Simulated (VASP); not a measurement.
# Ba2VReO6 (Fm-3m) in VASP: further runs

The runs below take Ba2VReO6 through single point, with r2SCAN.

Program: VASP 6.6.1. These are calculated values, not measurements. Logs are shortened: lines on timing, memory, paths and dates and some standing lists are left out, and cuts for length are marked.

### Step 1. The cell of the first run

Symmetry: Fm-3m, No. 225, cubic system. The conventional cell has a = 8.158 Å, b = 8.158 Å, c = 8.158 Å, α = 90.00°, β = 90.00°, γ = 90.00°. Within 2.7 Å of Re (site symmetry m-3m) lie 6 O at 2.04 Å. Within 2.7 Å of V (site symmetry m-3m) lie 6 O at 2.04 Å. Within 2.7 Å of O (site symmetry 4mm) lie 1 Re at 2.04 Å and 1 V at 2.04 Å. Ba (site symmetry -43m) has 12 O at 2.88 Å and 4 Re at 3.53 Å and 4 V at 3.53 Å within 3.8 Å.

### Step 2. Single point, r2SCAN

Input file POSCAR:

```
Ba2VReO6
1.0
    0.0000000000      4.0787620000      4.0787620000
    4.0787620000      0.0000000000      4.0787620000
    4.0787620000      4.0787620000      0.0000000000
Re V O Ba
1 1 6 2
Direct
    0.0000000000      0.0000000000      0.0000000000
    0.5000000000      0.5000000000      0.5000000000
    0.7500000000      0.2500000000      0.2500000000
    0.2500000000      0.7500000000      0.2500000000
    0.2500000000      0.7500000000      0.7500000000
    0.7500000000      0.2500000000      0.7500000000
    0.2500000000      0.2500000000      0.7500000000
    0.7500000000      0.7500000000      0.2500000000
    0.2500000000      0.2500000000      0.2500000000
    0.7500000000      0.7500000000      0.7500000000
```

Input file INCAR.step1:

```
PREC     = Accurate       # precision mode
ENCUT    = 520            # plane-wave cutoff, eV
ISMEAR   = -1             # smearing method
SIGMA    = 0.1            # smearing width, eV
LREAL    = F              # projectors in reciprocal space
LASPH    = T              # aspherical terms in the spheres
NELM     = 100            # most SCF steps
NBANDS   = 49             # bands
GGA      = PE             # functional
ALGO     = Normal         # electronic algorithm
EDIFF    = 1E-4           # SCF threshold, eV
LWAVE    = T              # write WAVECAR
LCHARG   = F              # write CHGCAR
```

Input file INCAR.step2:

```
PREC     = Accurate       # precision mode
ENCUT    = 520            # plane-wave cutoff, eV
EDIFF    = 1E-6           # SCF threshold, eV
ISMEAR   = -1             # smearing method
SIGMA    = 0.1            # smearing width, eV
LREAL    = F              # projectors in reciprocal space
LASPH    = T              # aspherical terms in the spheres
NELM     = 100            # most SCF steps
ALGO     = Normal         # electronic algorithm
ISIF     = 2              # what is computed and relaxed
LWAVE    = F              # write WAVECAR
LCHARG   = T              # write CHGCAR
METAGGA  = R2SCAN         # meta-GGA
LMIXTAU  = T            
LELF     = T              # ELF
LVHAR    = T            
NBANDS   = 49             # bands
ISTART   = 1
```

Input file KPOINTS:

```
Automatic mesh
0
Gamma
  4 4 4
```

Potentials or basis: VASP PAW PBE potentials, release 64 (Re, V_sv, O, Ba_sv).

Launch:

```
> cat potpaw_PBE.64/Re/POTCAR potpaw_PBE.64/V_sv/POTCAR potpaw_PBE.64/O/POTCAR potpaw_PBE.64/Ba_sv/POTCAR > POTCAR
> cp INCAR.step1 INCAR
> mpirun -np 1 vasp_std > vasp.out
> cp INCAR.step2 INCAR
> mpirun -np 1 vasp_std > vasp.out
```

OUTCAR:

```text
PREC = Accurate
   ENCUT = 520
   EDIFF = 1E-6
   ISMEAR = -1
   LREAL = F
   LASPH = T
   NELM = 100
   ISIF = 2
   METAGGA = R2SCAN
   ISTART = 1

 ion  position               nearest neighbor table
   1  0.000  0.000  0.000-   3 2.04   4 2.04   5 2.04   6 2.04   7 2.04   8 2.04  10 3.53  10 3.53
                            10 3.53   9 3.53   9 3.53   9 3.53  10 3.53   9 3.53
   2  0.500  0.500  0.500-   3 2.04   4 2.04   5 2.04   6 2.04   7 2.04   8 2.04   9 3.53   9 3.53
                             9 3.53  10 3.53  10 3.53  10 3.53  10 3.53   9 3.53
   3  0.750  0.250  0.250-   1 2.04   2 2.04   9 2.88  10 2.88  10 2.88   9 2.88
   4  0.250  0.750  0.250-   1 2.04   2 2.04   9 2.88  10 2.88   9 2.88  10 2.88
   5  0.250  0.750  0.750-   1 2.04   2 2.04  10 2.88   9 2.88   9 2.88  10 2.88
   6  0.750  0.250  0.750-   1 2.04   2 2.04  10 2.88   9 2.88  10 2.88   9 2.88
   7  0.250  0.250  0.750-   1 2.04   2 2.04   9 2.88   9 2.88  10 2.88  10 2.88
   8  0.750  0.750  0.250-   1 2.04   2 2.04  10 2.88  10 2.88   9 2.88   9 2.88
   9  0.250  0.250  0.250-   3 2.88   4 2.88   7 2.88   5 2.88   6 2.88   7 2.88   4 2.88   5 2.88
                             8 2.88   3 2.88   6 2.88   8 2.88   1 3.53   1 3.53   2 3.53   1 3.53
  10  0.750  0.750  0.750-   5 2.88   6 2.88   8 2.88   3 2.88   4 2.88   8 2.88   3 2.88   6 2.88
                             7 2.88   4 2.88   5 2.88   7 2.88   2 3.53   2 3.53   1 3.53   2 3.53

  LATTYP: Found a face centered cubic cell.
 ALAT       =     8.1575240000

  Lattice vectors:

 A1 = (   0.0000000000,   4.0787620000,   4.0787620000)
 A2 = (   4.0787620000,   0.0000000000,   4.0787620000)
 A3 = (   4.0787620000,   4.0787620000,   0.0000000000)

Analysis of symmetry for initial positions (statically):
=====================================================================
 Subroutine PRICEL returns:
 Original cell was already a primitive cell.

 Routine SETGRP: Setting up the symmetry group for a
 face centered cubic supercell.

 Subroutine GETGRP returns: Found 48 space group operations
 (whereof 48 operations were pure point group operations)
 out of a pool of 48 trial point group operations.

The static configuration has the point symmetry O_h .

Analysis of symmetry for dynamics (positions and initial velocities):
=====================================================================
 Subroutine PRICEL returns:
 Original cell was already a primitive cell.

 Routine SETGRP: Setting up the symmetry group for a
 face centered cubic supercell.

[... 112 lines left out ...]
   TEBEG  =    0.0;   TEEND  =   0.0 temperature during run
   PSTRESS=    0.0 pullay stress
   NELECT =      76.0000    total number of electrons
   NUPDOWN=      -1.0000    fix difference up-down
   EMIN   =  10.00;   EMAX   =-10.00  energy-range for DOS
   EFERMI =   0.00;   METHOD = LEGACY
   ISMEAR =    -1;   SIGMA  =   0.10  broadening in eV -4-tet -1-fermi 0-gaus
   EFERMI_NEDOS =   21; number of points for ismear=-14 and -15
   IALGO  =     38    algorithm
   IMIX   =      4    mixing-type and parameters
     AMIX     =   0.40;   BMIX     =  1.00
     AMIX_MAG =   1.60;   BMIX_MAG =  1.00
  volume/ion in A,a.u.               =      13.57        91.58
  Fermi-wavevector in a.u.,A,eV,Ry     =   1.349401  2.549998 24.774615  1.820883
  Thomas-Fermi vector in A             =   2.476991
   LORBIT       =      0    0 simple, 1 ext, 2 COOP (PROOUT), +10 PAW based schemes
   METAGGA = R2SCAN    functional components
   LHFCALC =     F    Hartree Fock is set to
   AEXX    =    0.0000 exact exchange contribution
   IVDW    =     0    specifies the selected vdW correction
   LEPSILON=     F    determine dielectric tensor
   LRPA    =     F    only Hartree local field effects (RPA)
 non-spin polarized calculation
  energy-cutoff  :      520.00
  volume of cell :      135.71
 maximum number of plane-waves:      3695
 NGX is ok and might be reduce to    48
   NGX = 21   NGY = 21   NGZ = 21

 number of electron      75.9999993 magnetization

 Free energy of the ion-electron system (eV)
  ---------------------------------------------------
  ext. energy  EPLUGINS =         0.00000000
  ---------------------------------------------------
  free energy    TOTEN  =      -180.67775250 eV

  energy without entropy =     -180.51409362  energy(sigma->0) =     -180.59592306

 E-fermi :   5.3199     XC(G=0): -11.8020

 val. band max:        5.2824802889   @ k =  -0.2500   0.2500   0.0000
 cond. band min:       5.3578314359   @ k =   0.5000   0.0000   0.0000
 fundamental gap:      0.0753511469
 Fermi energy:         5.3198982423

 k-point     1 :       0.0000    0.0000    0.0000
  band No.  band energies     occupation
      1     -63.2015      2.00000
      2     -35.8788      2.00000
      3     -35.8787      2.00000
      4     -35.8787      2.00000
      5     -22.8890      2.00000
      6     -22.6731      2.00000
[... 405 lines left out ...]
     48      10.6347      0.00000
     49      11.4995      0.00000

------------------------ aborting loop because EDIFF is reached ----------------------------------------

  FORCE on cell =-STRESS in cart. coord.  units (eV):
  Direction    XX          YY          ZZ          XY          YZ          ZX
  --------------------------------------------------------------------------------------
  -------------------------------------------------------------------------------------
  Total       -9.0214893     -9.0214893     -9.0214893     -0.0000000     -0.0000000      0.0000000
  in kB     -106.5059156   -106.5059156   -106.5059156     -0.0000000     -0.0000000      0.0000000
  external PRESSURE =    -106.5059156 kB  Pullay stress =       0.0000000 kB

 VOLUME and BASIS-vectors are now :
 -----------------------------------------------------------------------------
  energy-cutoff  :      520.00
  volume of cell :      135.71
      direct lattice vectors                 reciprocal lattice vectors
     0.000000000  4.078762000  4.078762000    -0.122586216  0.122586216  0.122586216
     4.078762000  0.000000000  4.078762000     0.122586216 -0.122586216  0.122586216
     4.078762000  4.078762000  0.000000000     0.122586216  0.122586216 -0.122586216

 POSITION                                       TOTAL-FORCE (eV/Angst)
 -----------------------------------------------------------------------------------
      0.00000      0.00000      0.00000        -0.000000      0.000000      0.000000
      4.07876      4.07876      4.07876        -0.000000      0.000000      0.000000
      2.03938      4.07876      4.07876         0.052168      0.000000      0.000000
      4.07876      2.03938      4.07876        -0.000000      0.052168      0.000000
      6.11814      4.07876      4.07876        -0.052168      0.000000      0.000000
      4.07876      6.11814      4.07876        -0.000000     -0.052168      0.000000
      4.07876      4.07876      2.03938        -0.000000      0.000000      0.052168
      4.07876      4.07876      6.11814        -0.000000      0.000000     -0.052168
      2.03938      2.03938      2.03938        -0.000000     -0.000000      0.000000
      6.11814      6.11814      6.11814        -0.000000     -0.000000      0.000000
 -----------------------------------------------------------------------------------
    total drift:                                0.000000     -0.000000     -0.000000

  FREE ENERGIE OF THE ION-ELECTRON SYSTEM (eV)
  ---------------------------------------------------
  free  energy   TOTEN  =      -180.6777525008 eV

  energy  without entropy=     -180.5140936244  energy(sigma->0) =     -180.59592306
```

Wall time 3.1 min (1 thread of Intel Xeon 6975P-C (Granite Rapids), shared host); peak memory 0.39 GiB.

What came out:

| Quantity | Value |
| --- | --- |
| Free energy | -180.6778 eV |
| Pressure | -10.7 GPa |
| Band gap on the k mesh | zero (band 38 reaches 5.76 eV, above the bottom of band 39 at 3.84 eV) |

Levels at points of the mesh, in eV from the Fermi level:
```tsv
k point	band 36	band 37	band 38	band 39	band 40	band 41
(0.00, 0.00, 0.00)	-2.78	-1.48	-1.48	-1.48	1.01	1.01
(0.50, 0.00, 0.00)	-3.30	-0.04	0.04	0.04	0.17	0.20
(0.50, 0.50, 0.00)	-2.86	-1.39	0.44	0.44	0.47	0.47
```

Caveat: the PAW data sets were made with another functional, which shifts forces and pressure a little; spin-orbit coupling is left out, which moves the levels of the heavy elements; the run has no spin polarisation; semilocal functionals often make such compounds metallic where correlation or magnetic order opens a gap, which also shifts bond lengths. With open d or f shells a metallic result of r2SCAN can be an artefact of self-interaction; +U or a hybrid may open a gap.

### Step 3. Single point, r2SCAN

POSCAR is that of step 2.

Input file INCAR.step1:

```
PREC = Accurate ; ENCUT = 520
ISMEAR = -5 ; SIGMA = 0.1
LREAL = False ; LASPH = True
NELM = 80 ; NBANDS = 49
GGA = PE ; ALGO = Normal
EDIFF = 1E-4 ; LWAVE = True
LCHARG = False
```

Input file INCAR.step2:

```
PREC = Accurate ; ENCUT = 520
EDIFF = 1E-6 ; ISMEAR = -5
SIGMA = 0.1 ; LREAL = False
LASPH = True ; NELM = 80
ALGO = Normal ; ISIF = 2
LWAVE = False ; LCHARG = False
METAGGA = R2SCAN ; LMIXTAU = True
NBANDS = 49 ; ISTART = 1
```

Input file KPOINTS:

```
regular mesh
0
Gamma
  4 4 4
```

Potentials or basis: VASP PAW PBE potentials, release 64 (Re, V_sv, O, Ba_sv).

Launch:

```
> cat potpaw_PBE.64/Re/POTCAR potpaw_PBE.64/V_sv/POTCAR potpaw_PBE.64/O/POTCAR potpaw_PBE.64/Ba_sv/POTCAR > POTCAR
> cp INCAR.step1 INCAR
> mpirun -np 1 vasp_std > vasp.out
> cp INCAR.step2 INCAR
> mpirun -np 1 vasp_std > vasp.out
```

It took 3.2 min on 1 thread of Intel Xeon 6975P-C (Granite Rapids), shared host; peak memory 0.39 GiB.

Results (log left out):

| Quantity | Value |
| --- | --- |
| Free energy | -180.6167 eV |
| Pressure | -10.8 GPa |
| Band gap on the k mesh | zero (band 38 reaches 5.74 eV, above the bottom of band 39 at 3.84 eV) |

Levels at points of the mesh, in eV from the Fermi level:
```
           k point  band 36  band 37  band 38  band 39  band 40  band 41
(0.00, 0.00, 0.00)    -2.78    -1.49    -1.49    -1.49     0.99     0.99
(0.50, 0.00, 0.00)    -3.30    -0.03     0.05     0.05     0.13     0.17
(0.50, 0.50, 0.00)    -2.86    -1.40     0.41     0.41     0.47     0.47
```

Caveat: the PAW data sets were made with another functional, which shifts forces and pressure a little; spin-orbit coupling is left out, which moves the levels of the heavy elements; the run has no spin polarisation; semilocal functionals often make such compounds metallic where correlation or magnetic order opens a gap, which also shifts bond lengths; tetrahedron occupations give inexact forces and stress in metals.
